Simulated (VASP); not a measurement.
A run of VASP 6.6.1 is set up as follows.

File INCAR:

```
SYSTEM = RaSe
PREC     = Accurate       ! precision mode
ENCUT    = 500            ! plane-wave cutoff, eV
EDIFF    = 1E-6           ! SCF threshold, eV
ISMEAR   = 0              ! smearing method
SIGMA    = 0.05           ! smearing width, eV
LREAL    = .False.        ! projectors in reciprocal space
LASPH    = .True.         ! aspherical terms in the spheres
NELM     = 120            ! most SCF steps
ALGO     = Normal         ! electronic algorithm
ISIF     = 2              ! what is computed and relaxed
LWAVE    = .False.        ! write WAVECAR
LCHARG   = .True.         ! write CHGCAR
GGA      = PE             ! functional
LELF     = .True.         ! ELF
LVHAR    = .True.       
NBANDS   = 15             ! bands
GGA_COMPAT= .False.
```

Contents of KPOINTS:

```
regular mesh
0
Gamma
  8 8 8
  0 0 0
```

POSCAR

```
RaSe
1.0
    0.0000000000      3.7983681182      3.7983681182
    3.7983681182      0.0000000000      3.7983681182
    3.7983681182      3.7983681182      0.0000000000
Ra Se
1 1
Direct
    0.0000000000      0.0000000000      0.0000000000
    0.2500000000      0.2500000000      0.2500000000
```

Potentials or basis: VASP PAW PBE potentials, release 64 (Ra_sv, Se).

The run is started by

```console
$ cat potpaw_PBE.64/Ra_sv/POTCAR potpaw_PBE.64/Se/POTCAR > POTCAR
$ mpirun -np 1 vasp_std > vasp.out
```

Estimate the band gap on the k mesh.

1.95 eV (least direct gap 2.53 eV).

Predict the pressure.

-0.6 GPa.

Caveat: spin-orbit coupling is left out, which moves the levels of the heavy elements. A k mesh can miss the band edges.

Time and hardware: the PBE single point behind this (2 atoms in its input) took 2.3 min (wall time) on one MPI rank of Intel Xeon 8259CL. The host was shared with other jobs, which can slow a run.
